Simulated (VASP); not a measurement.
Write the native input for VASP 6.6.1 that does the following.

```yaml
Task: single point
Functional: PBE
Potentials_or_basis: VASP PAW PBE potentials, release 64 (Si, B)
Cutoff: 500 eV
k_mesh: 6 × 6 × 4
Occupations: gaussian, width 0.1 eV
Spin: no spin polarisation
Dipole_correction: no
Further_INCAR_settings: ALGO = Normal; EDIFF = 1e-06; NBANDS = 16
```

The structure of Si3B lies in POSCAR:

```
Si3B
1.0
    3.4641099284      0.0000000000      0.0000000000
    0.0000000000      3.4641099284      0.0000000000
    0.0000000000      0.0000000000      5.3630171781
Si B
3 1
Direct
    0.5000000000      0.0000000000      0.8048040467
    0.5000000000      0.5000000000      0.5000000000
    0.0000000000      0.5000000000      0.1951959533
    0.0000000000      0.0000000000      0.0000000000
```

One way to write it, as run:

INCAR

```
PREC = Accurate
ENCUT = 500
EDIFF = 1E-6
ISMEAR = 0
SIGMA = 0.1
LREAL = F
LASPH = T
NELM = 120
ALGO = Normal
ISIF = 2
LWAVE = F
LCHARG = F
GGA = PE
NBANDS = 16
GGA_COMPAT = F
```

KPOINTS

```
Automatic mesh
0
Gamma
  6 6 4
```

Potentials or basis: VASP PAW PBE potentials, release 64 (Si, B).

Launch:

```sh
$ cat potpaw_PBE.64/Si/POTCAR potpaw_PBE.64/B/POTCAR > POTCAR
$ mpirun -np 1 vasp_std > vasp.out
```

Results of the run:

| Property | Result |
| --- | --- |
| Pressure | -0.2 GPa |
| Largest force | 0.047 eV/Å |
| Band gap on the k mesh | zero (an odd number of electrons rules out a gap without spin polarisation) |

Caveat: an odd number of electrons without spin polarisation forces a metal; a magnetic or distorted state may lie lower.

Run time: 22 s on 1 thread of Intel Xeon 8481C, on a shared host, peak memory 0.18 GiB.
